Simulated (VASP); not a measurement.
# Al2GaAs3 (P3m1) in VASP: single point with HSE06

Aim: the single point of Al2GaAs3 with HSE06.

Program: VASP 6.6.1. These are calculated values, not measurements. Logs are shortened: lines on timing, memory, paths and dates and some standing lists are left out, and cuts for length are marked.

### Step 1. The cell of the first run

Symmetry: P3m1, No. 156, trigonal system. Conventional cell: a = 4.014 Å, b = 4.014 Å, c = 9.820 Å, α = 90.00°, β = 90.00°, γ = 120.00°. Within 3.2 Å of Al (site symmetry 3m) lie 4 As at 2.46 Å. Within 3.2 Å of Al (site symmetry 3m) lie 4 As at 2.45 to 2.46 Å. Ga (site symmetry 3m) has 4 As at 2.46 Å within 3.2 Å. As (site symmetry 3m) has 4 Al at 2.46 Å within 3.2 Å. As (site symmetry 3m) has 3 Al at 2.45 Å and 1 Ga at 2.46 Å within 3.2 Å. As (site symmetry 3m) has 1 Al at 2.46 Å and 3 Ga at 2.46 Å within 3.2 Å.

### Step 2. Single point, HSE06

File POSCAR:

```
Al2GaAs3
1.0
    4.0144160066      0.0000000000      0.0000000000
   -2.0072080033      3.4765862431      0.0000000000
    0.0000000000      0.0000000000      9.8195723058
Al Ga As
2 1 3
Direct
    0.0000000000      0.0000000000     -0.0001912993
    0.6666666667      0.3333333333      0.6661112577
    0.3333333333      0.6666666667      0.3337193875
    0.6666666667      0.3333333333      0.9167200139
    0.3333333333      0.6666666667      0.5837413677
    0.0000000000      0.0000000000      0.2498992724
```

File INCAR.step1:

```
ALGO = Normal
EDIFF = 1E-5
ENCUT = 400
GGA = PE
GGA_COMPAT = F
ISIF = 2
ISMEAR = 0
KPAR = 4
LASPH = T
LCHARG = F
LREAL = F
LWAVE = T
NBANDS = 26
NELM = 120
PREC = Accurate
SIGMA = 0.01
```

File INCAR.step2:

```
ALGO = Normal
EDIFF = 1E-6
ENCUT = 400
GGA = PE
GGA_COMPAT = F
HFSCREEN = 0.2079
ISIF = 2
ISMEAR = 0
ISTART = 1
KPAR = 4
LASPH = T
LCHARG = F
LHFCALC = T
LREAL = F
LWAVE = F
NBANDS = 26
NELM = 120
PREC = Accurate
PRECFOCK = Normal
SIGMA = 0.01
```

File KPOINTS:

```
k-points
0
Gamma
  6 6 2
```

Potentials or basis: VASP PAW PBE potentials, release 64 (Al, Ga_d, As).

Started as:

```bash
> cat potpaw_PBE.64/Al/POTCAR potpaw_PBE.64/Ga_d/POTCAR potpaw_PBE.64/As/POTCAR > POTCAR
> cp INCAR.step1 INCAR
> mpirun -np 4 vasp_std > vasp.out
> cp INCAR.step2 INCAR
> mpirun -np 4 vasp_std > vasp.out
```

OUTCAR:

```text
EDIFF = 1E-6
   ENCUT = 400
   GGA = PE
   HFSCREEN = 0.2079
   ISIF = 2
   ISMEAR = 0
   ISTART = 1
   LASPH = T
   LHFCALC = T
   LREAL = F
   NELM = 120
   PREC = Accurate
   PRECFOCK = Normal

 ion  position               nearest neighbor table
   1  0.000  0.000  1.000-   6 2.46   4 2.46   4 2.46   4 2.46
   2  0.667  0.333  0.666-   5 2.45   5 2.45   5 2.45   4 2.46
   3  0.333  0.667  0.334-   5 2.46   6 2.46   6 2.46   6 2.46
   4  0.667  0.333  0.917-   1 2.46   1 2.46   1 2.46   2 2.46
   5  0.333  0.667  0.584-   2 2.45   2 2.45   2 2.45   3 2.46
   6  0.000  0.000  0.250-   1 2.46   3 2.46   3 2.46   3 2.46

  LATTYP: Found a hexagonal cell.
 ALAT       =     4.0144160066
 C/A-ratio  =     2.4460774094

  Lattice vectors:

 A1 = (   4.0144160066,   0.0000000000,   0.0000000000)
 A2 = (  -2.0072080033,   3.4765862431,   0.0000000000)
 A3 = (   0.0000000000,   0.0000000000,   9.8195723058)

Analysis of symmetry for initial positions (statically):
=====================================================================
 Subroutine PRICEL returns:
 Original cell was already a primitive cell.

 Routine SETGRP: Setting up the symmetry group for a
 hexagonal supercell.

 Subroutine GETGRP returns: Found  6 space group operations
 (whereof  6 operations were pure point group operations)
 out of a pool of 24 trial point group operations.

The static configuration has the point symmetry C_3v.

Analysis of symmetry for dynamics (positions and initial velocities):
=====================================================================
 Subroutine PRICEL returns:
 Original cell was already a primitive cell.

 Routine SETGRP: Setting up the symmetry group for a
 hexagonal supercell.

 Subroutine GETGRP returns: Found  6 space group operations
 (whereof  6 operations were pure point group operations)
 out of a pool of 24 trial point group operations.

The dynamic configuration has the point symmetry C_3v.

 Subroutine INISYM returns: Found  6 space group operations
 (whereof  6 operations are pure point group operations),
 and found     1 'primitive' translations

----------------------------------------------------------------------------------------

                                     Primitive cell

  volume of cell :     137.0465

  direct lattice vectors                    reciprocal lattice vectors
     4.014416007  0.000000000  0.000000000     0.249102235  0.143819243  0.000000000
    -2.007208003  3.476586243  0.000000000     0.000000000  0.287638485  0.000000000
     0.000000000  0.000000000  9.819572306     0.000000000  0.000000000  0.101837429

  length of vectors
     4.014416007  4.014416007  9.819572306     0.287638485  0.287638485  0.101837429

  position of ions in fractional coordinates (direct lattice)
     0.000000000  0.000000000  0.999808701
     0.666666667  0.333333333  0.666111258
     0.333333333  0.666666667  0.333719387
     0.666666667  0.333333333  0.916720014
     0.333333333  0.666666667  0.583741368
     0.000000000  0.000000000  0.249899272

  ion indices of the primitive-cell ions
   primitive index   ion index
                 1           1
                 2           2
                 3           3
                 4           4
                 5           5
                 6           6

----------------------------------------------------------------------------------------

 KPOINTS: k-points

Automatic generation of k-mesh.
 Grid dimensions read from file:
 generate k-points for:    6    6    2

 Generating k-lattice:

  Cartesian coordinates                     Fractional coordinates (reciprocal lattice)
     0.041517039  0.023969874  0.000000000     0.166666667  0.000000000  0.000000000
     0.000000000  0.047939748  0.000000000     0.000000000  0.166666667  0.000000000
     0.000000000  0.000000000  0.050918715     0.000000000  0.000000000  0.500000000

  Length of vectors
     0.047939748  0.047939748  0.050918715

  Shift w.r.t. Gamma in fractional coordinates (k-lattice)
     0.000000000  0.000000000  0.000000000

 Subroutine IBZKPT returns following result:
 ===========================================

 Found     14 irreducible k-points:

 Following reciprocal coordinates:
            Coordinates               Weight
  0.000000  0.000000  0.000000      1.000000
  0.166667  0.000000  0.000000      6.000000
  0.333333 -0.000000  0.000000      6.000000
  0.500000  0.000000  0.000000      3.000000
  0.166667  0.166667  0.000000      6.000000
  0.333333  0.166667  0.000000     12.000000
  0.333333  0.333333  0.000000      2.000000
  0.000000  0.000000  0.500000      1.000000
  0.166667  0.000000  0.500000      6.000000
  0.333333 -0.000000  0.500000      6.000000
  0.500000  0.000000  0.500000      3.000000
  0.166667  0.166667  0.500000      6.000000
  0.333333  0.166667  0.500000     12.000000
  0.333333  0.333333  0.500000      2.000000
   k-points           NKPTS =     14   k-points in BZ     NKDIM =     72   number of bands    NBANDS=     26
   number of dos      NEDOS =    301   number of ions     NIONS =      6
   total plane-waves  NPLWV =  50176
   dimension x,y,z NGX =    28 NGY =   28 NGZ =   64
   dimension x,y,z NGXF=    56 NGYF=   56 NGZF=  128
   ions per type =               2   1   3
   NGX,Y,Z   is equivalent  to a cutoff of  11.60, 11.60, 10.84 a.u.
   NGXF,Y,Z  is equivalent  to a cutoff of  23.19, 23.19, 21.67 a.u.
 SYSTEM =  unknown system
   PREC   = accura    normal or accurate (medium, high low for compatibility)
   ISTART =      1    job   : 0-new  1-cont  2-samecut
   ICHARG =      0    charge: 1-file 2-atom 10-const
   ISPIN  =      1    spin polarized calculation?
   LNONCOLLINEAR =      F non collinear calculations
   LSORBIT =      F    spin-orbit coupling
   LASPH  =      T    aspherical Exc in radial PAW
   ENCUT  =  400.0 eV  29.40 Ry    5.42 a.u.   6.55  6.55 16.01*2*pi/ulx,y,z
   NELM   =    120;   NELMIN=  2; NELMDL=  0     # of ELM steps
   EDIFF  = 0.1E-05   stopping-criterion for ELM
   LREAL  =      F    real-space projection
   EDIFFG = 0.1E-04   stopping-criterion for IOM
   NSW    =      0    number of steps for IOM
   IBRION =     -1    ionic relax: 0-MD 1-quasi-New 2-CG
   NFREE  =      0    steps in history (QN), initial steepest desc. (CG)
   ISIF   =      2    stress and relaxation
   ISYM   =      3    0-nonsym 1-usesym 2-fastsym
   POTIM  = 0.5000    time-step for ionic-motion
   TEBEG  =    0.0;   TEEND  =   0.0 temperature during run
   PSTRESS=    0.0 pullay stress
   NELECT =      34.0000    total number of electrons
   NUPDOWN=      -1.0000    fix difference up-down
   EMIN   =  10.00;   EMAX   =-10.00  energy-range for DOS
   EFERMI =   0.00;   METHOD = LEGACY
   ISMEAR =     0;   SIGMA  =   0.01  broadening in eV -4-tet -1-fermi 0-gaus
   EFERMI_NEDOS =   21; number of points for ismear=-14 and -15
   IALGO  =     38    algorithm
   IMIX   =      1    mixing-type and parameters
     AMIX     =   0.40;   BMIX     =  1.00
     AMIX_MAG =   1.60;   BMIX_MAG =  1.00
  volume/ion in A,a.u.               =      22.84       154.14
  Fermi-wavevector in a.u.,A,eV,Ry     =   1.028676  1.943915 14.397327  1.058174
  Thomas-Fermi vector in A             =   2.162684
   LORBIT       =      0    0 simple, 1 ext, 2 COOP (PROOUT), +10 PAW based schemes
   GGA     = PE    functional components
   LHFCALC =     T    Hartree Fock is set to
   PRECFOCK=normal    Normal, Fast or Accurate (Low or Medium for compatibility)
   ENCUT4O =  -1.0   cutoff for four orbital integrals eV
   NKREDX  =     1    reduce k-point grid by
   NKREDY  =     1    reduce k-point grid by
   NKREDZ  =     1    reduce k-point grid by
   AEXX    =    0.2500 exact exchange contribution
   HFSCREEN=    0.2079 screening length (either q_TF or 0.3 A-1)
   HFSCREENC=   0.2079 screening length for correlation (either q_TF or 0.3 A-1)
   ENCUTFOCK=  -1.0 apply spherical cutoff to Coloumb kernel
   IVDW    =     0    specifies the selected vdW correction
   LEPSILON=     F    determine dielectric tensor
   LRPA    =     F    only Hartree local field effects (RPA)
 non-spin polarized calculation
 Gauss-broadening in eV      SIGMA  =   0.01
  energy-cutoff  :      400.00
  volume of cell :      137.05
 maximum number of plane-waves:      2541
 NGX is ok and might be reduce to    28
  NGX = 20; NGY = 20; NGZ = 50

 number of electron      34.0000004 magnetization

 Free energy of the ion-electron system (eV)
  ---------------------------------------------------
  ext. energy  EPLUGINS =         0.00000000
  ---------------------------------------------------
  free energy    TOTEN  =       -31.78211194 eV

  energy without entropy =      -31.78211194  energy(sigma->0) =      -31.78211194

 E-fermi :   3.4562     XC(G=0):  -7.6639

 val. band max:        3.4064495508   @ k =   0.0000   0.0000   0.0000
 cond. band min:       5.3830801465   @ k =   0.0000   0.0000   0.0000
 fundamental gap:      1.9766305957
 Fermi energy:         3.4562426566

 k-point     1 :       0.0000    0.0000    0.0000
  band No.  band energies     occupation
      1     -13.6955      2.00000
      2     -13.6589      2.00000
      3     -13.6589      2.00000
      4     -13.5926      2.00000
      5     -13.5926      2.00000
      6      -9.9575      2.00000
[... 18 lines left out ...]
     25       8.9449      0.00000
     26       9.1349      0.00000

 k-point     2 :       0.1667    0.0000    0.0000
  band No.  band energies     occupation
      1     -13.6968      2.00000
      2     -13.6621      2.00000
      3     -13.6531      2.00000
      4     -13.5952      2.00000
      5     -13.5917      2.00000
      6      -9.6760      2.00000
[... 18 lines left out ...]
     25       9.2876      0.00000
     26       9.5620      0.00000

 k-point     3 :       0.3333   -0.0000    0.0000
  band No.  band energies     occupation
      1     -13.7075      2.00000
      2     -13.6608      2.00000
      3     -13.6429      2.00000
      4     -13.6004      2.00000
      5     -13.5888      2.00000
      6      -8.9230      2.00000
[... 18 lines left out ...]
     25      10.3266      0.00000
     26      10.3425      0.00000

 k-point     4 :       0.5000    0.0000    0.0000
  band No.  band energies     occupation
      1     -13.7150      2.00000
      2     -13.6580      2.00000
      3     -13.6385      2.00000
      4     -13.6027      2.00000
      5     -13.5862      2.00000
      6      -8.1693      2.00000
[... 18 lines left out ...]
     25      10.2155      0.00000
     26      11.3384      0.00000

 k-point     5 :       0.1667    0.1667    0.0000
  band No.  band energies     occupation
      1     -13.7024      2.00000
      2     -13.6631      2.00000
      3     -13.6456      2.00000
      4     -13.5983      2.00000
      5     -13.5907      2.00000
      6      -9.1540      2.00000
[... 18 lines left out ...]
     25       9.2371      0.00000
     26       9.4001      0.00000

 k-point     6 :       0.3333    0.1667    0.0000
  band No.  band energies     occupation
      1     -13.7106      2.00000
      2     -13.6598      2.00000
      3     -13.6406      2.00000
      4     -13.6003      2.00000
      5     -13.5894      2.00000
      6      -8.3351      2.00000
[... 137 lines left out ...]
 k-point    11 :       0.5000    0.0000    0.5000
  band No.  band energies     occupation
      1     -13.7150      2.00000
      2     -13.6581      2.00000
      3     -13.6387      2.00000
      4     -13.6027      2.00000
      5     -13.5863      2.00000
      6      -8.2622      2.00000
[... 18 lines left out ...]
     25      12.0196      0.00000
     26      12.2137      0.00000

 k-point    12 :       0.1667    0.1667    0.5000
  band No.  band energies     occupation
      1     -13.7024      2.00000
      2     -13.6631      2.00000
      3     -13.6456      2.00000
      4     -13.5983      2.00000
      5     -13.5907      2.00000
      6      -8.9493      2.00000
[... 18 lines left out ...]
     25       9.9084      0.00000
     26      10.4577      0.00000

 k-point    13 :       0.3333    0.1667    0.5000
  band No.  band energies     occupation
      1     -13.7106      2.00000
      2     -13.6599      2.00000
      3     -13.6406      2.00000
      4     -13.6003      2.00000
      5     -13.5894      2.00000
      6      -8.2412      2.00000
[... 18 lines left out ...]
     25      10.2379      0.00000
     26      10.6280      0.00000

 k-point    14 :       0.3333    0.3333    0.5000
  band No.  band energies     occupation
      1     -13.7099      2.00000
      2     -13.6596      2.00000
      3     -13.6413      2.00000
      4     -13.5961      2.00000
      5     -13.5942      2.00000
      6      -7.8155      2.00000
[... 18 lines left out ...]
     25      10.8954      0.00000
     26      11.0714      0.00000

------------------------ aborting loop because EDIFF is reached ----------------------------------------

  FORCE on cell =-STRESS in cart. coord.  units (eV):
  Direction    XX          YY          ZZ          XY          YZ          ZX
  --------------------------------------------------------------------------------------
  -------------------------------------------------------------------------------------
  Total        0.0249536      0.0249536      0.0208019      0.0000000      0.0000000     -0.0000000
  in kB        0.2917266      0.2917266      0.2431905      0.0000000      0.0000000     -0.0000000
  external PRESSURE =       0.2755479 kB  Pullay stress =       0.0000000 kB

 VOLUME and BASIS-vectors are now :
 -----------------------------------------------------------------------------
  energy-cutoff  :      400.00
  volume of cell :      137.05
      direct lattice vectors                 reciprocal lattice vectors
     4.014416007  0.000000000  0.000000000     0.249102235  0.143819243  0.000000000
    -2.007208003  3.476586243  0.000000000     0.000000000  0.287638485  0.000000000
     0.000000000  0.000000000  9.819572306     0.000000000  0.000000000  0.101837429

 POSITION                                       TOTAL-FORCE (eV/Angst)
 -----------------------------------------------------------------------------------
      0.00000      0.00000      9.81769         0.000000      0.000000      0.003025
      2.00721      1.15886      6.54093         0.000000      0.000000      0.022116
     -0.00000      2.31772      3.27698         0.000000      0.000000     -0.017513
      2.00721      1.15886      9.00180        -0.000000      0.000000     -0.007336
     -0.00000      2.31772      5.73209         0.000000      0.000000      0.022831
      0.00000      0.00000      2.45390        -0.000000      0.000000     -0.023123
 -----------------------------------------------------------------------------------
    total drift:                               -0.000007     -0.000001      0.001055

  FREE ENERGIE OF THE ION-ELECTRON SYSTEM (eV)
  ---------------------------------------------------
  free  energy   TOTEN  =       -31.7821119355 eV

  energy  without entropy=      -31.7821119355  energy(sigma->0) =      -31.78211194
```

It took 25 min on 4 MPI ranks of Intel Xeon Platinum 8375C at 2.90GHz (Ice Lake), shared host; peak memory 0.36 GiB.

Results:

```
Free energy            : -31.7821 eV
Pressure               : 0.0 GPa
Largest force          : 0.023 eV/Å
Band gap on the k mesh : 1.98 eV
```

Forces in eV/Å, atoms in the order of the input:
```
Al   0.000  0.000  0.003
Al   0.000  0.000  0.022
Ga   0.000  0.000 -0.018
As   0.000  0.000 -0.007
As   0.000  0.000  0.023
As   0.000  0.000 -0.023
```

Caveat: the PAW data sets were made with another functional, which shifts forces and pressure a little. A k mesh can miss the band edges.
